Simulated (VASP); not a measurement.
Here is a VASP 6.6.1 calculation.

Contents of INCAR:

```
  PREC = Accurate
  ENCUT = 500
  EDIFF = 1E-6
  ISMEAR = -1
  SIGMA = 0.15
  LREAL = False
  LASPH = True
  NELM = 120
  ALGO = Normal
  ISIF = 2
  LWAVE = False
  LCHARG = True
  GGA = CA
  LELF = True
  LVHAR = True
  NBANDS = 14
  GGA_COMPAT = False
```

File KPOINTS:

```
regular mesh
0
Gamma
  9 9 5
```

POSCAR

```
Na
1.0
    3.7160883536      0.0000000000      0.0000000000
   -1.8580441768      3.2182269208      0.0000000000
    0.0000000000      0.0000000000      6.0708276422
Na
2
Direct
    0.3333333333      0.6666666667      0.2500000000
    0.6666666667      0.3333333333      0.7500000000
```

Potentials or basis: VASP PAW LDA potentials, release 64 (Na_pv).

Launch:

```console
$ cat potpaw_LDA.64/Na_pv/POTCAR > POTCAR
$ mpirun -np 1 vasp_std > vasp.out
```

Question: Predict the pressure.

Answer: -0.6 GPa.

Question: Predict the band gap on the k mesh.

Answer: Zero (bands 7 and 8 overlap by 3.78 eV).

Stress tensor (GPa, compression positive):
```
-0.68  0.00  0.00
 0.00 -0.68  0.00
 0.00  0.00 -0.46
```

Time and hardware: the LDA single point behind this (2 atoms in its input) took 18 s on one MPI rank of Intel Xeon Platinum 8375C (Ice Lake). The host was shared, so the time is rough.
